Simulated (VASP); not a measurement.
Here is a VASP 6.6.1 calculation.

INCAR

```
SYSTEM = Li2SnHgTe4
PREC = Accurate
ENCUT = 520
EDIFF = 1E-6
ISMEAR = 0
SIGMA = 0.01
LREAL = .False.
LASPH = .True.
NELM = 80
ALGO = Normal
ISIF = 2
LWAVE = .False.
LCHARG = .True.
GGA = PE
LELF = .True.
LVHAR = .True.
NBANDS = 38
```

The input KPOINTS:

```
Automatic mesh
0
Gamma
  6 6 6
  0 0 0
```

Contents of POSCAR:

```
Li2SnHgTe4
1.0
   -3.2416791556      3.2416791556      6.3522076179
    3.2416791556     -3.2416791556      6.3522076179
    3.2416791556      3.2416791556     -6.3522076179
Li Hg Sn Te
2 1 1 4
Direct
    0.0000000000      0.0000000000      0.0000000000
    0.7500000000      0.2500000000      0.5000000000
    0.2500000000      0.7500000000      0.5000000000
    0.5000000000      0.5000000000      0.0000000000
    0.1206500971      0.6170151548      0.9868314492
    0.3829848452      0.3698162944      0.5036349423
    0.6301837056      0.1338186479      0.0131685508
    0.8661813521      0.8793499029      0.4963650577
```

Potentials or basis: VASP PAW PBE potentials, release 64 (Li_sv, Hg, Sn_d, Te).

Launch:

```bash
$ cat potpaw_PBE.64/Li_sv/POTCAR potpaw_PBE.64/Hg/POTCAR potpaw_PBE.64/Sn_d/POTCAR potpaw_PBE.64/Te/POTCAR > POTCAR
$ mpirun -np 1 vasp_std > vasp.out
```

(1) Estimate the band gap on the k mesh.

(2) Estimate the largest force.

Results:

(1) 1.02 eV.

(2) 0.196 eV/Å.

Caveat: spin-orbit coupling is left out, which moves the levels of the heavy elements.

Cost: the PBE single point behind this (8 atoms in its input) took 9.2 min of wall time on one MPI rank of Intel Xeon (Emerald Rapids). The host was shared, so the time is rough.
